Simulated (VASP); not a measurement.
A run of VASP 6.6.1 is set up as follows.

The input INCAR:

```
SYSTEM = Al15ZnN15
ALGO = Normal
EDIFF = 1E-6
ENCUT = 520
GGA = PE
GGA_COMPAT = .FALSE.
ISIF = 2
ISMEAR = -1
LASPH = .TRUE.
LCHARG = .FALSE.
LREAL = Auto
LWAVE = .FALSE.
NBANDS = 87
NELECT = 130.0
NELM = 120
PREC = Accurate
SIGMA = 0.01
```

File KPOINTS:

```
k-points
0
G
  1 1 1
  0 0 0
```

The input POSCAR:

```
Al15ZnN15
1.0
    6.2595139100      0.0000000600      0.0000000000
   -3.1297570100      5.4208980300      0.0000000000
    0.0000000000      0.0000000000     10.0348065900
Al Zn N
15 1 15
Direct
    0.3350180118      0.1672681554      0.2424421559
    0.3394755251      0.1628230311      0.7511485307
    0.1676391146      0.3346034086      0.9963126041
    0.3350050034      0.6692094103      0.2424368424
    0.1617245092      0.8316262266      0.4984969353
    0.3394714277      0.6781883088      0.7511398111
    0.1656728915      0.8336092467      0.9959908777
    0.8330686141      0.1672758058      0.2424293551
    0.6706598267      0.3405493127      0.4984870946
    0.8240892526      0.1628208818      0.7511458651
    0.6686333373      0.3365804478      0.9959969859
    0.8343576543      0.6679347608      0.2443598188
    0.6706363997      0.8316697339      0.4984844575
    0.8343348113      0.6679548030      0.7498367512
    0.6686271997      0.8336092952      0.9959869014
    0.1676881149      0.3346497019      0.5157210595
    0.1676907724      0.3345759042      0.1886206328
    0.3337644838      0.1684961549      0.9396544237
    0.3407904108      0.1615030788      0.4340054874
    0.3407745441      0.6807846022      0.4340062802
    0.1675298603      0.8345036906      0.1878031302
    0.3337640269      0.6668145459      0.9396493881
    0.1646105117      0.8330800934      0.6892829312
    0.8215598108      0.1615482307      0.4339988195
    0.6677806081      0.3347678774      0.1878026452
    0.8354333912      0.1684938044      0.9396557135
    0.6692141012      0.3376853516      0.6892776926
    0.8343347584      0.6679512430      0.4388888383
    0.6677647031      0.8345070595      0.1877891492
    0.8343301429      0.6679437552      0.9398158767
    0.6692084831      0.8330951291      0.6892749061
```

Potentials or basis: VASP PAW PBE potentials, release 64 (Al, Zn, N).

Command:

```bash
$ cat potpaw_PBE.64/Al/POTCAR potpaw_PBE.64/Zn/POTCAR potpaw_PBE.64/N/POTCAR > POTCAR
$ mpirun -np 1 vasp_gam > vasp.out
```

Q: What does it give for the largest force?

A: 0.043 eV/Å.

Forces in eV/Å, atoms in the order of the input:
```
Al  -0.002  0.000 -0.002
Al   0.016 -0.010  0.016
Al   0.004  0.000  0.001
Al   0.002  0.001  0.001
Al   0.007  0.003 -0.012
Al  -0.002  0.017  0.017
Al   0.001  0.001  0.000
Al   0.002 -0.001  0.002
Al   0.000 -0.009 -0.012
Al  -0.018 -0.009  0.016
Al   0.002  0.003  0.001
Al   0.000  0.000 -0.001
Al  -0.007  0.004 -0.014
Al   0.000  0.001 -0.001
Al   0.002  0.000  0.002
Zn  -0.001  0.000  0.043
N   -0.001  0.001 -0.007
N   -0.004  0.002  0.005
N    0.035 -0.020 -0.010
N    0.001  0.040 -0.010
N    0.000  0.000 -0.002
N   -0.001 -0.004  0.005
N   -0.009 -0.005 -0.006
N   -0.035 -0.020 -0.009
N    0.000 -0.001 -0.001
N    0.003  0.002  0.004
N    0.000  0.010 -0.006
N    0.000  0.000 -0.004
N   -0.001  0.001  0.000
N   -0.001 -0.001 -0.010
N    0.009 -0.006 -0.006
```

Caveat: the k points lie up to 1.16 Å⁻¹ apart, too coarse for converged energies, forces and pressures; the cell carries a net charge on a neutralising background, which shifts energy and pressure.

Cost: the PBE single point behind this (31 atoms in its input) took 94 s of wall time on one MPI rank of AMD EPYC 7R43 (Zen 3). The host was shared, so the time is rough.
